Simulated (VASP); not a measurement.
# TmI4 (I4/m) in VASP: a series of runs

The runs below take TmI4 through relaxation of cell and atoms, with PBE.

Everything below comes from runs of VASP 6.6.1. Logs are shortened: lines on timing, memory, paths and dates and some standing lists are left out, and cuts for length are marked.

## 1. The cell of the first run

Symmetry: I4/m, No. 87, tetragonal system. Conventional cell: a = 8.392 Å, b = 8.392 Å, c = 5.187 Å, α = 90.00°, β = 90.00°, γ = 90.00°. Within 4.9 Å of Tm (site symmetry 4/m) lie 12 I at 3.71 to 3.74 Å. I (site symmetry m) has 9 I at 3.70 to 3.76 Å and 3 Tm at 3.71 to 3.74 Å within 4.9 Å.

The cell was generated, and may not be a known phase.

## 2. Relaxation of cell and atoms, PBE

The input, INCAR:

```
ALGO     = Normal         # electronic algorithm
EDIFF    = 1E-7           # SCF threshold, eV
EDIFFG   = -0.08          # ionic threshold
ENCUT    = 500            # plane-wave cutoff, eV
GGA      = PE             # functional
GGA_COMPAT= False        
IBRION   = 2              # ionic algorithm
ISIF     = 3              # what is computed and relaxed
ISMEAR   = 0              # smearing method
LASPH    = True           # aspherical terms in the spheres
LCHARG   = False          # write CHGCAR
LMAXMIX  = 6              # l up to which the mixer works
LREAL    = False          # projectors in reciprocal space
LWAVE    = False          # write WAVECAR
NELM     = 200            # most SCF steps
NELMIN   = 4            
NSW      = 36             # ionic steps
PREC     = Accurate       # precision mode
SIGMA    = 0.2            # smearing width, eV
```

The input, KPOINTS:

```
k-points
0
Gamma
  4 4 4
```

The input, POSCAR:

```
TmI4
1.0
   -4.1959353600      4.1959353600      2.5935089600
    4.1959353600     -4.1959353600      2.5935089600
    4.1959353600      4.1959353600     -2.5935089600
Tm I
1 4
Direct
    0.0000000000      0.0000000000      0.0000000000
    0.2001491300      0.3988251000      0.5989742300
    0.7998508700      0.6011749000      0.4010257700
    0.3988251000      0.7998508700      0.1986759800
    0.6011749000      0.2001491300      0.8013240200
```

Potentials or basis: VASP PAW PBE potentials, release 64 (Tm_3, I), 4f in core.

On the command line:

```sh
$ cat potpaw_PBE.64/Tm_3/POTCAR potpaw_PBE.64/I/POTCAR > POTCAR
$ mpirun -np 1 vasp_std > vasp.out
```

OUTCAR:

```text
EDIFF = 1E-7
   EDIFFG = -0.08
   ENCUT = 500
   GGA = PE
   IBRION = 2
   ISIF = 3
   ISMEAR = 0
   LASPH = True
   LREAL = False
   NELM = 200
   NELMIN = 4
   NSW = 36
   PREC = Accurate

 ion  position               nearest neighbor table
   1  0.000  0.000  0.000-
   2  0.200  0.399  0.599-
   3  0.800  0.601  0.401-
   4  0.399  0.800  0.199-
   5  0.601  0.200  0.801-

  LATTYP: Found a body centered tetragonal cell.
 ALAT       =     8.3918707200
 C/A-ratio  =     0.6181003132

  Lattice vectors:

 A1 = (  -4.1959353600,   4.1959353600,   2.5935089600)
 A2 = (   4.1959353600,  -4.1959353600,   2.5935089600)
 A3 = (   4.1959353600,   4.1959353600,  -2.5935089600)

Analysis of symmetry for initial positions (statically):
=====================================================================
 Subroutine PRICEL returns:
 Original cell was already a primitive cell.

 Routine SETGRP: Setting up the symmetry group for a
 body centered tetragonal supercell.

 Subroutine GETGRP returns: Found  8 space group operations
 (whereof  8 operations were pure point group operations)
 out of a pool of 16 trial point group operations.

The static configuration has the point symmetry C_4h.

Analysis of symmetry for dynamics (positions and initial velocities):
=====================================================================
 Subroutine PRICEL returns:
 Original cell was already a primitive cell.

 Routine SETGRP: Setting up the symmetry group for a
 body centered tetragonal supercell.

 Subroutine GETGRP returns: Found  8 space group operations
 (whereof  8 operations were pure point group operations)
 out of a pool of 16 trial point group operations.

The dynamic configuration has the point symmetry C_4h.

 Subroutine INISYM returns: Found  8 space group operations
 (whereof  8 operations are pure point group operations),
 and found     1 'primitive' translations

----------------------------------------------------------------------------------------

                                     Primitive cell

  volume of cell :     182.6440

  direct lattice vectors                    reciprocal lattice vectors
    -4.195935360  4.195935360  2.593508960     0.000000000  0.119162942  0.192789000
     4.195935360 -4.195935360  2.593508960     0.119162942  0.000000000  0.192789000
     4.195935360  4.195935360 -2.593508960     0.119162942  0.119162942  0.000000000

  length of vectors
     6.475958293  6.475958293  6.475958293     0.226643785  0.226643785  0.168521848

  position of ions in fractional coordinates (direct lattice)
     0.000000000  0.000000000  0.000000000
     0.200149130  0.398825100  0.598974230
     0.799850870  0.601174900  0.401025770
     0.398825100  0.799850870  0.198675980
     0.601174900  0.200149130  0.801324020

  ion indices of the primitive-cell ions
   primitive index   ion index
                 1           1
                 2           2
                 3           3
                 4           4
                 5           5

----------------------------------------------------------------------------------------

 KPOINTS: k-points

Automatic generation of k-mesh.
 Grid dimensions read from file:
 generate k-points for:    4    4    4

 Generating k-lattice:

  Cartesian coordinates                     Fractional coordinates (reciprocal lattice)
     0.000000000  0.029790735  0.048197250     0.250000000  0.000000000 -0.000000000
     0.029790735  0.000000000  0.048197250     0.000000000  0.250000000 -0.000000000
     0.029790735  0.029790735  0.000000000     0.000000000  0.000000000  0.250000000

  Length of vectors
     0.056660946  0.056660946  0.042130462

  Shift w.r.t. Gamma in fractional coordinates (k-lattice)
     0.000000000  0.000000000  0.000000000

 Subroutine IBZKPT returns following result:
 ===========================================

 Found     14 irreducible k-points:

 Following reciprocal coordinates:
            Coordinates               Weight
  0.000000  0.000000  0.000000      1.000000
  0.250000  0.000000 -0.000000      8.000000
  0.500000  0.000000 -0.000000      4.000000
  0.250000  0.250000 -0.000000      8.000000
  0.500000  0.250000 -0.000000      8.000000
 -0.250000  0.500000 -0.000000      8.000000
 -0.250000  0.250000  0.000000      4.000000
  0.500000  0.500000 -0.000000      2.000000
  0.250000  0.250000  0.250000      2.000000
 -0.250000  0.250000  0.250000      4.000000
  0.500000  0.500000  0.250000      4.000000
 -0.250000  0.500000  0.250000      8.000000
 -0.250000 -0.250000  0.250000      2.000000
  0.500000  0.500000  0.500000      1.000000
   k-points           NKPTS =     14   k-points in BZ     NKDIM =     14   number of bands    NBANDS=     22
   number of dos      NEDOS =    301   number of ions     NIONS =      5
   total plane-waves  NPLWV = 110592
   dimension x,y,z NGX =    48 NGY =   48 NGZ =   48
   dimension x,y,z NGXF=    96 NGYF=   96 NGZF=   96
   ions per type =               1   4
   NGX,Y,Z   is equivalent  to a cutoff of  12.32, 12.32, 12.32 a.u.
   NGXF,Y,Z  is equivalent  to a cutoff of  24.64, 24.64, 24.64 a.u.
 SYSTEM =  unknown system
   PREC   = accura    normal or accurate (medium, high low for compatibility)
   ISTART =      0    job   : 0-new  1-cont  2-samecut
   ICHARG =      2    charge: 1-file 2-atom 10-const
   ISPIN  =      1    spin polarized calculation?
   LNONCOLLINEAR =      F non collinear calculations
   LSORBIT =      F    spin-orbit coupling
   LASPH  =      T    aspherical Exc in radial PAW
   ENCUT  =  500.0 eV  36.75 Ry    6.06 a.u.  11.81 11.81 11.81*2*pi/ulx,y,z
   NELM   =    200;   NELMIN=  4; NELMDL= -5     # of ELM steps
   EDIFF  = 0.1E-06   stopping-criterion for ELM
   LREAL  =      F    real-space projection
   EDIFFG = -.8E-01   stopping-criterion for IOM
   NSW    =     36    number of steps for IOM
   IBRION =      2    ionic relax: 0-MD 1-quasi-New 2-CG
   NFREE  =      1    steps in history (QN), initial steepest desc. (CG)
   ISIF   =      3    stress and relaxation
   ISYM   =      2    0-nonsym 1-usesym 2-fastsym
   POTIM  = 0.5000    time-step for ionic-motion
   TEBEG  =    0.0;   TEEND  =   0.0 temperature during run
   PSTRESS=    0.0 pullay stress
   NELECT =      37.0000    total number of electrons
   NUPDOWN=      -1.0000    fix difference up-down
   EMIN   =  10.00;   EMAX   =-10.00  energy-range for DOS
   EFERMI =   0.00;   METHOD = LEGACY
   ISMEAR =     0;   SIGMA  =   0.20  broadening in eV -4-tet -1-fermi 0-gaus
   EFERMI_NEDOS =   21; number of points for ismear=-14 and -15
   IALGO  =     38    algorithm
   IMIX   =      4    mixing-type and parameters
     AMIX     =   0.40;   BMIX     =  1.00
     AMIX_MAG =   1.60;   BMIX_MAG =  1.00
  volume/ion in A,a.u.               =      36.53       246.51
  Fermi-wavevector in a.u.,A,eV,Ry     =   0.961480  1.816934 12.577824  0.924444
  Thomas-Fermi vector in A             =   2.090856
   LORBIT       =      0    0 simple, 1 ext, 2 COOP (PROOUT), +10 PAW based schemes
   GGA     = PE    functional components
   LHFCALC =     F    Hartree Fock is set to
   AEXX    =    0.0000 exact exchange contribution
   IVDW    =     0    specifies the selected vdW correction
   LEPSILON=     F    determine dielectric tensor
   LRPA    =     F    only Hartree local field effects (RPA)
 conjugate gradient relaxation of ions
 non-spin polarized calculation
 Gauss-broadening in eV      SIGMA  =   0.20
  energy-cutoff  :      500.00
  volume of cell :      182.64
 maximum number of plane-waves:      4658
   NGX = 23   NGY = 23   NGZ = 23

--------------------------------------- Ionic step        1  -------------------------------------------

 number of electron      37.0000002 magnetization

 Free energy of the ion-electron system (eV)
  ---------------------------------------------------
  ext. energy  EPLUGINS =         0.00000000
  ---------------------------------------------------
  free energy    TOTEN  =       -12.26626495 eV

  energy without entropy =      -12.14971324  energy(sigma->0) =      -12.20798910

------------------------ aborting loop because EDIFF is reached ----------------------------------------

  FORCE on cell =-STRESS in cart. coord.  units (eV):
  Direction    XX          YY          ZZ          XY          YZ          ZX
  --------------------------------------------------------------------------------------
  -------------------------------------------------------------------------------------
  Total       -3.5955990     -3.5955990     -3.2337861      0.0000001     -0.0000000      0.0000000
  in kB      -31.5410764    -31.5410764    -28.3672055      0.0000008     -0.0000000      0.0000000
  external PRESSURE =     -30.4831194 kB  Pullay stress =       0.0000000 kB
[... 98 lines left out ...]
  FREE ENERGIE OF THE ION-ELECTRON SYSTEM (eV)
  ---------------------------------------------------
  free  energy   TOTEN  =       -12.5633436634 eV

  energy  without entropy=      -12.4588178343  energy(sigma->0) =      -12.51108075

 E-fermi :   4.8855     XC(G=0):  -9.2867

 val. band max:        4.8140052325   @ k =   0.2500   0.2500   0.2500
 cond. band min:       4.8911797767   @ k =   0.5000   0.2500  -0.0000
 fundamental gap:      0.0771745442
 Fermi energy:         4.8854598807

 k-point     1 :       0.0000    0.0000    0.0000
  band No.  band energies     occupation
      1     -22.1103      2.00000
      2     -22.1103      2.00000
      3     -22.0516      2.00000
      4      -8.6949      2.00000
      5      -6.9431      2.00000
      6      -6.9431      2.00000
[... 339 lines left out ...]
     21       6.7662      0.00000
     22       7.1142      0.00000

[... ionic steps 4 to 11 ...]

--------------------------------------- Ionic step       12  -------------------------------------------

 number of electron      37.0000005 magnetization

------------------------ aborting loop because EDIFF is reached ----------------------------------------
[... 34 lines left out ...]
--------------------------------------- Ionic step       13  -------------------------------------------

 number of electron      37.0000015 magnetization

 E-fermi :  -0.4501     XC(G=0):  -6.4156

 val. band max:       -0.5552500894   @ k =  -0.2500   0.5000   0.2500
 cond. band min:      -0.4329802843   @ k =  -0.2500  -0.2500   0.2500
 fundamental gap:      0.1222698051
 Fermi energy:        -0.4500840871

 k-point     1 :       0.0000    0.0000    0.0000
  band No.  band energies     occupation
      1     -26.7956      2.00000
      2     -26.7956      2.00000
      3     -26.7834      2.00000
      4     -12.2440      2.00000
      5     -11.9321      2.00000
      6     -11.9321      2.00000
[... 377 lines left out ...]
--------------------------------------- Ionic step       14  -------------------------------------------

 number of electron      37.0000005 magnetization

 Free energy of the ion-electron system (eV)
  ---------------------------------------------------
  ext. energy  EPLUGINS =         0.00000000
  ---------------------------------------------------
  free energy    TOTEN  =       -14.81233809 eV

  energy without entropy =      -14.74665434  energy(sigma->0) =      -14.77949622

 E-fermi :   0.9771     XC(G=0):  -7.1726

 val. band max:        0.9309115916   @ k =  -0.2500   0.5000   0.2500
 cond. band min:       1.0374477356   @ k =   0.2500   0.2500   0.2500
 fundamental gap:      0.1065361439
 Fermi energy:         0.9771332083

 k-point     1 :       0.0000    0.0000    0.0000
  band No.  band energies     occupation
      1     -24.7401      2.00000
      2     -24.7401      2.00000
      3     -24.6927      2.00000
      4     -11.4771      2.00000
      5     -10.9002      2.00000
      6     -10.9002      2.00000
[... 371 lines left out ...]
  FREE ENERGIE OF THE ION-ELECTRON SYSTEM (eV)
  ---------------------------------------------------
  free  energy   TOTEN  =       -14.8123380886 eV

  energy  without entropy=      -14.7466543447  energy(sigma->0) =      -14.77949622

 reached required accuracy - stopping structural energy minimisation
```

Wall time 8.6 min (1 thread of AMD EPYC 9R45 (Zen 5), shared host); peak memory 0.33 GiB.

What came out:

```
Free energy                           : -14.8123 eV
Relaxed volume                        : 48.94 Å³/atom
Relaxed cell                          : a = 8.298 Å, b = 8.298 Å, c = 8.298 Å, α = 92.92°, β = 92.92°, γ = 153.92°
Space group after relaxing (to 0.1 Å) : I4/m (No. 87)
Energy gained by relaxing             : 509.2 meV/atom
Ionic steps                           : 14
Pressure after relaxing               : 0.0 GPa
Largest force after relaxing          : 0.072 eV/Å
Band gap on the k mesh                : zero (an odd number of electrons rules out a gap without spin polarisation)
```

Forces on the atoms (eV/Å):
```
Tm   0.000  0.000  0.000
I    0.038  0.062  0.000
I   -0.038 -0.062  0.000
I   -0.062  0.038  0.000
I    0.062 -0.038  0.000
```

The path:
| step | energy change (eV) | largest force (eV/Å) | pressure (GPa) | volume (Å³) |
| --- | --- | --- | --- | --- |
| 1 | 0.0000 | 0.6800 | -3.05 | 182.64 |
| 2 | -0.2839 | 0.5810 | -0.29 | 164.88 |
| 3 | -0.2971 | 0.5409 | 0.68 | 160.62 |
| 4 | -0.3609 | 0.4000 | 0.59 | 161.30 |
| 5 | -0.4300 | 0.1749 | 0.67 | 163.12 |
| 6 | -0.5002 | 0.2365 | 0.21 | 166.46 |
| 7 | -0.7895 | 0.3488 | -0.68 | 176.31 |
| 8 | -1.5988 | 0.2646 | -1.52 | 195.02 |
| 9 | -2.5034 | 0.0207 | -0.01 | 226.77 |
| 10 | -2.5316 | 0.1450 | 0.56 | 231.99 |
| 11 | -2.4780 | 0.2870 | 1.45 | 237.29 |
| 12 | -2.5234 | 0.2049 | 0.91 | 234.28 |
| 13 | -1.9939 | 0.9684 | -2.76 | 299.65 |
| 14 | -2.5461 | 0.0725 | -0.04 | 244.68 |

Final structure:
```yaml
crystal:
  lattice:
    - [-5.71634, 5.71634, 1.87202]
    - [5.71634, -5.71634, 1.87202]
    - [5.71634, 5.71634, -1.87202]
  atoms:
    - { symbol: Tm, position: [0.00000, 0.00000, 0.00000] }
    - { symbol: I, position: [0.28752, 0.42842, 0.71594] }
    - { symbol: I, position: [0.71248, 0.57158, 0.28406] }
    - { symbol: I, position: [0.42842, 0.71248, 0.14090] }
    - { symbol: I, position: [0.57158, 0.28752, 0.85910] }
```

Caveat: the volume moved by over 15 % at a fixed basis, so the end points are rough; spin-orbit coupling is left out, which moves the levels of the heavy elements; this functional lacks dispersion, which binds layers or chains, so the pressure and a relaxed spacing across them are unreliable; the 4f electrons are frozen in the core, so they carry no moment and show no levels; an odd number of electrons without spin polarisation forces a metal; a magnetic or distorted state may lie lower; the run has no spin polarisation; the relaxation stopped at a loose force limit of 0.08 eV/Å, so its end isn't a converged minimum.

(Continued in part 2 of 2.)

The gap in the log of VASP goes by the Fermi energy; the results here count the filled bands.